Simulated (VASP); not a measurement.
# C (Fd-3m) in VASP: further runs, part 3 of 3

VASP 6.6.1.

### Step 4. G0W0 quasiparticle levels, PBE

The input, POSCAR:

```
C
1.0
    0.0000000000      1.7835000000      1.7835000000
    1.7835000000      0.0000000000      1.7835000000
    1.7835000000      1.7835000000      0.0000000000
C
2
Direct
    0.0000000000      0.0000000000      0.0000000000
    0.2500000000      0.2500000000      0.2500000000
```

The input, INCAR.step1:

```
ALGO = Normal
EDIFF = 1E-8
ENCUT = 500
GGA = PE
ISMEAR = 0
LASPH = T
LCHARG = F
LREAL = F
LWAVE = T
NELM = 80
PREC = Accurate
SIGMA = 0.01
```

The input, INCAR.step2:

```
ALGO = Exact
EDIFF = 1E-8
ENCUT = 500
GGA = PE
ISMEAR = 0
ISTART = 1
LASPH = T
LCHARG = F
LOPTICS = T
LREAL = F
LWAVE = T
NBANDS = 874
NELM = 1
PREC = Accurate
SIGMA = 0.01
```

The input, INCAR.step3:

```
ALGO = EVGW0
EDIFF = 1E-8
ENCUT = 500
ENCUTGW = 200
GGA = PE
ISMEAR = 0
ISTART = 1
LASPH = T
LCHARG = F
LREAL = F
LWAVE = F
NBANDS = 874
NBANDSGW = 12
NELMGW = 1
NOMEGA = 48
PREC = Accurate
PRECFOCK = Fast
SIGMA = 0.01
```

The input, KPOINTS:

```
k-points
0
Gamma
  2 2 2
```

Potentials or basis: VASP PAW PBE potentials, release 64 (C_GW).

On the command line:

```bash
$ cat potpaw_PBE.64/C_GW/POTCAR > POTCAR
$ cp INCAR.step1 INCAR
$ mpirun -np 1 vasp_std > vasp.out
$ cp INCAR.step2 INCAR
$ mpirun -np 1 vasp_std > vasp.out
$ cp INCAR.step3 INCAR
$ mpirun -np 1 vasp_std > vasp.out
```

OUTCAR:

```text
EDIFF = 1E-8
   ENCUT = 500
   ENCUTGW = 200
   GGA = PE
   ISMEAR = 0
   ISTART = 1
   LASPH = T
   LREAL = F
   NELMGW = 1
   PREC = Accurate
   PRECFOCK = Fast

 ion  position               nearest neighbor table
   1  0.000  0.000  0.000-   2 1.54   2 1.54   2 1.54   2 1.54
   2  0.250  0.250  0.250-   1 1.54   1 1.54   1 1.54   1 1.54

  LATTYP: Found a face centered cubic cell.
 ALAT       =     3.5670000000

  Lattice vectors:

 A1 = (   0.0000000000,   1.7835000000,   1.7835000000)
 A2 = (   1.7835000000,   0.0000000000,   1.7835000000)
 A3 = (   1.7835000000,   1.7835000000,   0.0000000000)

Analysis of symmetry for initial positions (statically):
=====================================================================
 Subroutine PRICEL returns:
 Original cell was already a primitive cell.

 Routine SETGRP: Setting up the symmetry group for a
 face centered cubic supercell.

 Subroutine GETGRP returns: Found 48 space group operations
 (whereof 24 operations were pure point group operations)
 out of a pool of 48 trial point group operations.

The static configuration has the point symmetry T_d .
 The point group associated with its full space group is O_h .

Analysis of symmetry for dynamics (positions and initial velocities):
=====================================================================
 Subroutine PRICEL returns:
 Original cell was already a primitive cell.

 Routine SETGRP: Setting up the symmetry group for a
 face centered cubic supercell.
[... 99 lines left out ...]
   ISMEAR =     0;   SIGMA  =   0.01  broadening in eV -4-tet -1-fermi 0-gaus
   EFERMI_NEDOS =   21; number of points for ismear=-14 and -15
   IALGO  =     38    algorithm
   IMIX   =      4    mixing-type and parameters
     AMIX     =   0.40;   BMIX     =  1.00
     AMIX_MAG =   1.60;   BMIX_MAG =  1.00
  volume/ion in A,a.u.               =       5.67        38.28
  Fermi-wavevector in a.u.,A,eV,Ry     =   1.457097  2.753514 28.886949  2.123131
  Thomas-Fermi vector in A             =   2.573938
   LORBIT       =      0    0 simple, 1 ext, 2 COOP (PROOUT), +10 PAW based schemes
   GGA     = PE    functional components
   LHFCALC =     T    Hartree Fock is set to
   PRECFOCK=fast      Normal, Fast or Accurate (Low or Medium for compatibility)
   ENCUT4O =  -1.0   cutoff for four orbital integrals eV
   NKREDX  =     1    reduce k-point grid by
   NKREDY  =     1    reduce k-point grid by
   NKREDZ  =     1    reduce k-point grid by
   AEXX    =    1.0000 exact exchange contribution
   HFSCREEN=    0.0000 screening length (either q_TF or 0.3 A-1)
   HFSCREENC=   0.0000 screening length for correlation (either q_TF or 0.3 A-1)
   ENCUTFOCK=  -1.0 apply spherical cutoff to Coloumb kernel
   IVDW    =     0    specifies the selected vdW correction
   LEPSILON=     F    determine dielectric tensor
   LRPA    =     F    only Hartree local field effects (RPA)
   LRPAFORCE           =     F    calculate RPA forces
   ENCUTGW             = 200.0    cutoff for response function in eV
   ENCUTGWSOFT         = 160.0    soft cutoff for Coulomb kernel in GW response function in eV
   ENCUTLF             =  -1.0    cutoff for local field effects
   NELMGW              =     1    number of iterations in solving QP/BSE equation
   NELMHF              =     1    number of iterations in the inner HF iteration
   NKREDLFX            =     1    NKREDLFY  =   1   NKREDLFZ  =   1
 non-spin polarized calculation
 Gauss-broadening in eV      SIGMA  =   0.01
  energy-cutoff  :      500.00
  volume of cell :       11.35
 maximum number of plane-waves:       302
  NGX = 12; NGY = 12; NGZ = 12
   NGX =  9   NGY =  9   NGZ =  9
 maximum number of plane-waves:        76

 QP shifts <psi_nk| G(iteration)W_0 |psi_nk>: iteration 1
 for sc-GW calculations column KS-energies equals QP-energies in previous step
 and V_xc(KS)=  KS-energies - (<T + V_ion + V_H > + <T+V_H+V_ion>^1  + <V_x>^1)

 k-point   1 :       0.0000    0.0000    0.0000
  band No.  KS-energies  QP-energies   sigma(KS)   V_xc(KS)     V^pw_x(r,r')   Z            occupation Imag(sigma)

      1     -11.4776     -13.3600     -17.1769     -14.6954     -25.1098       0.7586       2.0000       1.6096
      2      10.1498       9.3517     -17.8548     -16.8717     -21.2529       0.8119       2.0000       0.1373
      3      10.1498       9.3517     -17.8548     -16.8717     -21.2529       0.8119       2.0000       0.1373
      4      10.1498       9.3517     -17.8548     -16.8717     -21.2529       0.8119       2.0000       0.1373
      5      15.6456      16.3576     -14.5902     -15.4727      -8.0420       0.8067       0.0000      -0.1947
      6      15.6456      16.3576     -14.5902     -15.4727      -8.0420       0.8067       0.0000      -0.1947
      7      15.6456      16.3576     -14.5902     -15.4727      -8.0420       0.8067       0.0000      -0.1947
      8      23.4634      23.8575     -15.8101     -16.3300      -7.0290       0.7582       0.0000      -0.5047
      9      29.2469      28.9137     -12.0000     -11.5901      -4.0328       0.8131       0.0000      -0.5658
     10      36.4085      36.8397     -13.2628     -13.8003      -5.5976       0.8022       0.0000      -0.4678
     11      36.4085      36.8397     -13.2628     -13.8003      -5.5976       0.8022       0.0000      -0.4678
     12      37.3600      37.4550     -11.1144     -11.2309      -2.9701       0.8152       0.0000      -0.8757
[... 20 lines left out ...]
      1      -2.7201      -4.2821     -17.3893     -15.5207     -23.1138       0.8359       2.0000       0.6777
      2      -2.7201      -4.2821     -17.3893     -15.5207     -23.1138       0.8359       2.0000       0.6777
      3       3.7678       2.7954     -16.9782     -15.7593     -21.2582       0.7977       2.0000       0.2232
      4       3.7678       2.7954     -16.9782     -15.7593     -21.2582       0.7977       2.0000       0.2232
      5      14.7103      14.7330     -13.3087     -13.3365      -6.8475       0.8162       0.0000      -0.1806
      6      14.7103      14.7330     -13.3087     -13.3365      -6.8475       0.8162       0.0000      -0.1806
      7      27.0104      28.3124     -15.4856     -17.0435      -6.8219       0.8358       0.0000      -0.7028
      8      27.0104      28.3124     -15.4856     -17.0435      -6.8219       0.8358       0.0000      -0.7028
      9      33.3666      34.0896     -14.2664     -15.1800      -5.2072       0.7914       0.0000      -0.7951
     10      33.3666      34.0896     -14.2664     -15.1800      -5.2072       0.7914       0.0000      -0.7951
     11      42.3069      42.7476     -12.5498     -13.0865      -4.5151       0.8211       0.0000      -0.8054
     12      42.3069      42.7476     -12.5498     -13.0865      -4.5151       0.8211       0.0000      -0.8054
```

OUTCAR.step1:

```text
EDIFF = 1E-8
   ENCUT = 500
   GGA = PE
   ISMEAR = 0
   LASPH = T
[... 231 lines left out ...]
 -----------------------------------------------------------------------------------
      0.00000      0.00000      0.00000        -0.000000     -0.000000     -0.000000
      0.89175      0.89175      0.89175         0.000000      0.000000      0.000000
 -----------------------------------------------------------------------------------
    total drift:                               -0.000000     -0.000000     -0.000000

  FREE ENERGIE OF THE ION-ELECTRON SYSTEM (eV)
  ---------------------------------------------------
  free  energy   TOTEN  =       -15.0059576894 eV

  energy  without entropy=      -15.0059576894  energy(sigma->0) =      -15.00595769
```

OUTCAR.step2:

```text
EDIFF = 1E-8
   ENCUT = 500
   GGA = PE
   ISMEAR = 0
[... 590 lines left out ...]
  --------------------------------------------------------------------------------------------------------------
     0.00000    17.75306    17.75306    17.75306     0.00000     0.00000    -0.00000
     5.99974   -26.47834   -26.47834   -26.47834     0.00000     0.00000    -0.00000
    11.99948   -49.08138   -49.08138   -49.08138    -0.00000    -0.00000    -0.00000
    17.99922    -4.61113    -4.61113    -4.61113    -0.00000    -0.00000    -0.00000
    23.99896    -0.81512    -0.81512    -0.81512    -0.00000    -0.00000    -0.00000
    29.99871    -1.77389    -1.77389    -1.77389    -0.00000    -0.00000     0.00000
[... 92 lines left out ...]
   587.97463     0.99553     0.99553     0.99553    -0.00000    -0.00000    -0.00000
   593.97438     0.99562     0.99562     0.99562    -0.00000    -0.00000    -0.00000
```

Wall time 5.7 s (1 thread of Intel Xeon 6975P-C (Granite Rapids), shared host); peak memory 0.22 GiB.

Results:

| Item | Value |
| --- | --- |
| Quasiparticle gap | 5.38 eV |
| Least direct quasiparticle gap | 7.01 eV |
| Band gap of the starting levels on the mesh | 4.56 eV |
| Least direct gap of the starting levels on the mesh | 5.50 eV |

Caveat: the k points lie up to 1.53 Å⁻¹ apart, too coarse for converged energies, forces and pressures; bands, screening cutoff and mesh are small and nothing is extrapolated, so the quasiparticle values aren't converged.
